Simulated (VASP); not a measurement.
Runs of VASP 6.6.1 on Mg2CdN2. The structure is that of space group P-3m1 (No. 164), or close to it. The cells are those of the table. 

```tsv
cell	gap on the mesh (eV)	pressure (GPa)	largest force (eV/Å)
a = 3.269, b = 3.269, c = 6.463 Å, angles 90.0, 90.0, 120.0°, 5 atoms	(b)	7.7	0.62
a = 3.269, b = 3.269, c = 6.223 Å, angles 90.0, 90.0, 120.0°, 5 atoms	0.57	(c)	0.57
a = 3.411, b = 3.411, c = 5.744 Å, angles 90.0, 90.0, 120.0°, 5 atoms	0.97	6.9	0.31
a = 3.411, b = 3.411, c = 5.505 Å, angles 90.0, 90.0, 120.0°, 5 atoms	1.20	13.6	0.51
a = 3.411, b = 3.411, c = 6.223 Å, angles 90.0, 90.0, 120.0°, 5 atoms	0.39	-2.1	0.21
a = 3.269, b = 3.269, c = 5.984 Å, angles 90.0, 90.0, 120.0°, 5 atoms	0.99	17.7	0.54
a = 3.411, b = 3.411, c = 5.984 Å, angles 90.0, 90.0, 120.0°, 5 atoms	0.73	(a)	0.23
a = 3.553, b = 3.553, c = 5.744 Å, angles 90.0, 90.0, 120.0°, 5 atoms	0.53	-4.9	0.15
```

Alike in all rows: task single point; level LDA; potentials or basis VASP PAW LDA potentials, release 64 (Mg, Cd, N); no spin polarisation; k mesh 12 × 12 × 6; cutoff (eV) 520; smearing gaussian 0.03 eV.

Question: Fill in the values left out.

Answer: (a) 1.8; (b) 0.14; (c) 12.1.

Caveats: semilocal functionals underestimate gaps, and a narrow one can read as zero (at least some runs); the cell stands under pressure (at least some runs); the stress differs along the axes, from -11 to 17 GPa (at least some runs); the stress differs along the axes, from -4 to 20 GPa (at least some runs); the stress differs along the axes, from -10 to 2 GPa (at least some runs); the stress differs along the axes, from 4 to 25 GPa (at least some runs); the stress differs along the axes, from -4 to 5 GPa (at least some runs).

A k mesh can miss the band edges, and the runs leave out spin-orbit coupling on Cd.

Time and hardware: 8 timed runs behind this (LDA single point; inputs of 5 atoms) took 45 to 82 s of wall time each (median 62 s), on one MPI rank of AMD EPYC 9R45 (Zen 5). Launch command: `mpirun -np 1 vasp_std > vasp.out`. The hosts were shared with other jobs, which can slow a run.
